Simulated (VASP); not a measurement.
Wanted: the native input for a VASP 6.6.1 run.

* Task: single point
* Functional: PBE
* Dispersion: D3(BJ)
* Potentials or basis: VASP PAW PBE potentials, release 64 (In_d, Sb)
* Cutoff: 400 eV
* k mesh: 6 × 6 × 1
* Occupations: gaussian, width 0.05 eV
* Spin: no spin polarisation
* Dipole correction: yes
* Further INCAR settings: ALGO = Normal; EDIFF = 1e-06; NBANDS = 26; NELMDL = -8

The structure of InSb lies in POSCAR:

```
InSb
1.0
    4.6453219063      0.0000000000      0.0000000000
   -2.3226609532      4.0229667796      0.0000000000
    0.0000000000      0.0000000000     19.0491162848
In Sb
2 2
Direct
    0.3333333333      0.6666666667      0.2768925374
    0.3333333333      0.6666666667      0.5285870554
    0.6666666667      0.3333333333      0.2362314310
    0.6666666667      0.3333333333      0.4879259491
```

These files were run (other wordings do the same):

INCAR

```
ALGO = Normal ; DIPOL = 0.5 0.5 0.382
EDIFF = 1E-6 ; ENCUT = 400
GGA = PE ; GGA_COMPAT = False
IDIPOL = 3 ; ISIF = 2
ISMEAR = 0 ; IVDW = 12
LASPH = True ; LCHARG = False
LDIPOL = True ; LREAL = False
LWAVE = False ; NBANDS = 26
NELM = 120 ; NELMDL = -8
PREC = Accurate ; SIGMA = 0.05
```

KPOINTS

```
k-points
0
Gamma
  6 6 1
```

Potentials or basis: VASP PAW PBE potentials, release 64 (In_d, Sb).

Run with:

```bash
$ cat potpaw_PBE.64/In_d/POTCAR potpaw_PBE.64/Sb/POTCAR > POTCAR
$ mpirun -np 1 vasp_std > vasp.out
```

Results of the run:

The largest force is 0.101 eV/Å, the band gap on the k mesh is 0.13 eV, indirect (least direct gap 0.21 eV) and the dispersion energy per atom is -0.189 eV.

Caveat: spin-orbit coupling is left out, which moves the levels of the heavy elements.

Run time: 70 s on 1 thread of Intel(R) Xeon(R) Platinum 8559C (Emerald Rapids), with other jobs on the host, peak memory 0.33 GiB.
